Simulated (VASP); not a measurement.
# GaP (I-4m2) in VASP: notebook

GaP is run at these levels: r2SCAN; tasks: single point.

Everything below comes from runs of VASP 6.6.1. Logs are shortened: lines on timing, memory, paths and dates and some standing lists are left out, and cuts for length are marked.

## 1. The cell of the first run

It takes space group I-4m2 (No. 119, tetragonal). The conventional cell has a = 3.758 Å, b = 3.758 Å, c = 5.723 Å, α = 90.00°, β = 90.00°, γ = 90.00°. Ga (site symmetry -4m2) has 4 P at 2.36 Å within 3.1 Å. P (site symmetry -4m2) has 4 Ga at 2.36 Å within 3.1 Å.

## 2. Single point, r2SCAN (strain -0.025 along x and y, +0.050 along z)

Input file POSCAR:

```
GaP
1.0
    0.0000000000      2.6571187500      2.8615125000
    2.6571187500      0.0000000000      2.8615125000
    2.6571187500      2.6571187500      0.0000000000
Ga P
1 1
Direct
    0.0000000000      0.0000000000      0.0000000000
    0.7500000000      0.7500000000      0.7500000000
```

Input file INCAR.step1:

```
SYSTEM = GaP
PREC = Accurate
ENCUT = 520
ISMEAR = 0
SIGMA = 0.05
LREAL = .FALSE.
LASPH = .TRUE.
NELM = 100
NBANDS = 16
GGA = PE
ALGO = Normal
EDIFF = 1E-4
LWAVE = .TRUE.
LCHARG = .FALSE.
```

Input file INCAR.step2:

```
SYSTEM = GaP
PREC = Accurate
ENCUT = 520
EDIFF = 1E-7
ISMEAR = 0
SIGMA = 0.05
LREAL = .FALSE.
LASPH = .TRUE.
NELM = 100
ALGO = Normal
ISIF = 2
LWAVE = .FALSE.
LCHARG = .TRUE.
METAGGA = R2SCAN
LMIXTAU = .TRUE.
LELF = .TRUE.
LVHAR = .TRUE.
NBANDS = 16
ISTART = 1
```

Input file KPOINTS:

```
regular mesh
0
G
  8 8 8
  0 0 0
```

Potentials or basis: VASP PAW PBE potentials, release 64 (Ga_d, P).

Started as:

```
cat potpaw_PBE.64/Ga_d/POTCAR potpaw_PBE.64/P/POTCAR > POTCAR
cp INCAR.step1 INCAR
mpirun -np 1 vasp_std > vasp.out
cp INCAR.step2 INCAR
mpirun -np 1 vasp_std > vasp.out
```

OUTCAR:

```text
SYSTEM = GaP
   PREC = Accurate
   ENCUT = 520
   EDIFF = 1E-7
   ISMEAR = 0
   LREAL = .FALSE.
   LASPH = .TRUE.
   NELM = 100
   ISIF = 2
   METAGGA = R2SCAN
   ISTART = 1

 ion  position               nearest neighbor table
   1  0.000  0.000  0.000-   2 2.36   2 2.36   2 2.36   2 2.36
   2  0.750  0.750  0.750-   1 2.36   1 2.36   1 2.36   1 2.36

  LATTYP: Found a body centered tetragonal cell.
 ALAT       =     3.7577333731
 C/A-ratio  =     1.5229992210

  Lattice vectors:

 A1 = (  -2.6571187500,   0.0000000000,   2.8615125000)
 A2 = (   2.6571187500,   0.0000000000,   2.8615125000)
 A3 = (   0.0000000000,   2.6571187500,  -2.8615125000)

Analysis of symmetry for initial positions (statically):
=====================================================================
 Subroutine PRICEL returns:
 Original cell was already a primitive cell.

 Routine SETGRP: Setting up the symmetry group for a
 body centered tetragonal supercell.

 Subroutine GETGRP returns: Found  8 space group operations
 (whereof  8 operations were pure point group operations)
 out of a pool of 16 trial point group operations.

The static configuration has the point symmetry D_2d.

Analysis of symmetry for dynamics (positions and initial velocities):
=====================================================================
 Subroutine PRICEL returns:
 Original cell was already a primitive cell.

 Routine SETGRP: Setting up the symmetry group for a
 body centered tetragonal supercell.

 Subroutine GETGRP returns: Found  8 space group operations
 (whereof  8 operations were pure point group operations)
 out of a pool of 16 trial point group operations.

The dynamic configuration has the point symmetry D_2d.

 Subroutine INISYM returns: Found  8 space group operations
 (whereof  8 operations are pure point group operations),
 and found     1 'primitive' translations

----------------------------------------------------------------------------------------

                                     Primitive cell

  volume of cell :      40.4062

  direct lattice vectors                    reciprocal lattice vectors
     0.000000000  2.657118750  2.861512500    -0.188173750  0.188173750  0.174732768
     2.657118750  0.000000000  2.861512500     0.188173750 -0.188173750  0.174732768
     2.657118750  2.657118750  0.000000000     0.188173750  0.188173750 -0.174732768

  length of vectors
     3.904937111  3.904937111  3.757733373     0.318355557  0.318355557  0.318355557

  position of ions in fractional coordinates (direct lattice)
[... 81 lines left out ...]
   EDIFFG = 0.1E-05   stopping-criterion for IOM
   NSW    =      0    number of steps for IOM
   IBRION =     -1    ionic relax: 0-MD 1-quasi-New 2-CG
   NFREE  =      0    steps in history (QN), initial steepest desc. (CG)
   ISIF   =      2    stress and relaxation
   ISYM   =      2    0-nonsym 1-usesym 2-fastsym
   POTIM  = 0.5000    time-step for ionic-motion
   TEBEG  =    0.0;   TEEND  =   0.0 temperature during run
   PSTRESS=    0.0 pullay stress
   NELECT =      18.0000    total number of electrons
   NUPDOWN=      -1.0000    fix difference up-down
   EMIN   =  10.00;   EMAX   =-10.00  energy-range for DOS
   EFERMI =   0.00;   METHOD = LEGACY
   ISMEAR =     0;   SIGMA  =   0.05  broadening in eV -4-tet -1-fermi 0-gaus
   EFERMI_NEDOS =   21; number of points for ismear=-14 and -15
   IALGO  =     38    algorithm
   IMIX   =      4    mixing-type and parameters
     AMIX     =   0.40;   BMIX     =  1.00
     AMIX_MAG =   1.60;   BMIX_MAG =  1.00
  volume/ion in A,a.u.               =      20.20       136.34
  Fermi-wavevector in a.u.,A,eV,Ry     =   1.250306  2.362737 21.269529  1.563266
  Thomas-Fermi vector in A             =   2.384307
   LORBIT       =      0    0 simple, 1 ext, 2 COOP (PROOUT), +10 PAW based schemes
   METAGGA = R2SCAN    functional components
   LHFCALC =     F    Hartree Fock is set to
   AEXX    =    0.0000 exact exchange contribution
   IVDW    =     0    specifies the selected vdW correction
   LEPSILON=     F    determine dielectric tensor
   LRPA    =     F    only Hartree local field effects (RPA)
 non-spin polarized calculation
 Gauss-broadening in eV      SIGMA  =   0.05
  energy-cutoff  :      520.00
  volume of cell :       40.41
 maximum number of plane-waves:      1102
 NGX is ok and might be reduce to    30

 number of electron      17.9999998 magnetization

 Free energy of the ion-electron system (eV)
  ---------------------------------------------------
  ext. energy  EPLUGINS =         0.00000000
  ---------------------------------------------------
  free energy    TOTEN  =       -21.42162665 eV

  energy without entropy =      -21.42162665  energy(sigma->0) =      -21.42162665

 E-fermi :   4.8963     XC(G=0): -10.5623

 val. band max:        4.6479471287   @ k =   0.0000   0.0000   0.0000
 cond. band min:       6.1653996016   @ k =   0.3750   0.0000   0.3750
 fundamental gap:      1.5174524729
 Fermi energy:         4.8963182639

 k-point     1 :       0.0000    0.0000    0.0000
  band No.  band energies     occupation
      1     -10.5308      2.00000
      2     -10.5072      2.00000
      3     -10.5070      2.00000
      4     -10.4085      2.00000
      5     -10.3991      2.00000
      6      -8.5408      2.00000
[... 433 lines left out ...]
      3     -10.4815      2.00000
      4     -10.4170      2.00000
      5     -10.3860      2.00000
      6      -6.9736      2.00000
[... 8 lines left out ...]
     15      15.6435      0.00000
     16      16.5315      0.00000

 [... further k-points ...]

------------------------ aborting loop because EDIFF is reached ----------------------------------------

  FORCE on cell =-STRESS in cart. coord.  units (eV):
  Direction    XX          YY          ZZ          XY          YZ          ZX
  --------------------------------------------------------------------------------------
  -------------------------------------------------------------------------------------
  Total        0.5936870      0.5936870     -1.1432029      0.0000000      0.0000000      0.0000000
  in kB       23.5407651     23.5407651    -45.3300652      0.0000000      0.0000000      0.0000000
  external PRESSURE =       0.5838217 kB  Pullay stress =       0.0000000 kB

 VOLUME and BASIS-vectors are now :
 -----------------------------------------------------------------------------
  energy-cutoff  :      520.00
  volume of cell :       40.41
      direct lattice vectors                 reciprocal lattice vectors
     0.000000000  2.657118750  2.861512500    -0.188173750  0.188173750  0.174732768
     2.657118750  0.000000000  2.861512500     0.188173750 -0.188173750  0.174732768
     2.657118750  2.657118750  0.000000000     0.188173750  0.188173750 -0.174732768

 POSITION                                       TOTAL-FORCE (eV/Angst)
 -----------------------------------------------------------------------------------
      0.00000      0.00000      0.00000        -0.000000     -0.000000     -0.000000
      3.98568      3.98568      4.29227         0.000000      0.000000      0.000000
 -----------------------------------------------------------------------------------
    total drift:                                0.000305      0.000305      0.000153

  FREE ENERGIE OF THE ION-ELECTRON SYSTEM (eV)
  ---------------------------------------------------
  free  energy   TOTEN  =       -21.4216266490 eV

  energy  without entropy=      -21.4216266490  energy(sigma->0) =      -21.42162665
```

OUTCAR.step1:

```text
SYSTEM = GaP
   PREC = Accurate
   ENCUT = 520
   ISMEAR = 0
   LREAL = .FALSE.
   LASPH = .TRUE.
[... 679 lines left out ...]
      0.00000      0.00000      0.00000         0.000000      0.000000     -0.000000
      3.98568      3.98568      4.29227         0.000000     -0.000000      0.000000
 -----------------------------------------------------------------------------------
    total drift:                               -0.000004     -0.000004      0.000007

  FREE ENERGIE OF THE ION-ELECTRON SYSTEM (eV)
  ---------------------------------------------------
  free  energy   TOTEN  =        -9.0778223779 eV

  energy  without entropy=       -9.0778223779  energy(sigma->0) =       -9.07782238
```

Run time: 1.9 min. Hardware: 1 thread of Intel Xeon Platinum 8488C (Sapphire Rapids), shared host; peak memory 0.18 GiB.

What came out:

* Free energy: -21.4216 eV
* Pressure: 0.1 GPa
* Band gap on the k mesh: 1.52 eV (least direct gap 2.14 eV)

Caveat: the cell differs from its parent crystal (strain -0.025 along x and y, +0.050 along z); the stress differs along the axes, from -5 to 2 GPa; the PAW data sets were made with another functional, which shifts forces and pressure a little. A k mesh can miss the band edges.

(Part 1 of 2 ends here.)
